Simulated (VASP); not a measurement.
Wanted: the native input for a VASP 6.6.1 run.

| Item | Value |
| --- | --- |
| Task | single point |
| Functional | LDA |
| Potentials or basis | VASP PAW LDA potentials, release 64 (Zn) |
| Cutoff | 520 eV |
| k mesh | 18 × 18 × 5 |
| Occupations | fermi-dirac, width 0.1 eV |
| Spin | no spin polarisation |
| Dipole correction | no |
| Further INCAR settings | ALGO = Normal; EDIFF = 1e-07; NBANDS = 32 |

The structure of Zn lies in POSCAR:

```
Zn
1.0
    2.5669489199      0.0000000000      0.0000000000
   -1.2834744599      2.2230429749      0.0000000000
    0.0000000000      0.0000000000      9.5369918520
Zn
4
Direct
    0.0000000000      1.0000000000      0.0000000000
    0.0000000000      0.0000000000      0.5000000000
    0.3333333333      0.6666666667      0.2500000000
    0.6666666667      0.3333333333      0.7500000000
```

The input as run:

INCAR

```
PREC = Accurate
ENCUT = 520
EDIFF = 1E-7
ISMEAR = -1
SIGMA = 0.1
LREAL = False
LASPH = True
NELM = 60
ALGO = Normal
ISIF = 2
LWAVE = False
LCHARG = False
NBANDS = 32
```

KPOINTS

```
Automatic mesh
0
Gamma
  18 18 5
```

Potentials or basis: VASP PAW LDA potentials, release 64 (Zn).

Command:

```console
$ cat potpaw_LDA.64/Zn/POTCAR > POTCAR
$ mpirun -np 1 vasp_std > vasp.out
```

Results of the run:

* Pressure: 0.7 GPa
* Band gap on the k mesh: zero (bands 24 and 25 overlap by 4.78 eV)

Run time: 69 s on 1 thread of Intel(R) Xeon(R) 6975P-C (Granite Rapids), with other jobs on the host, peak memory 0.24 GiB.
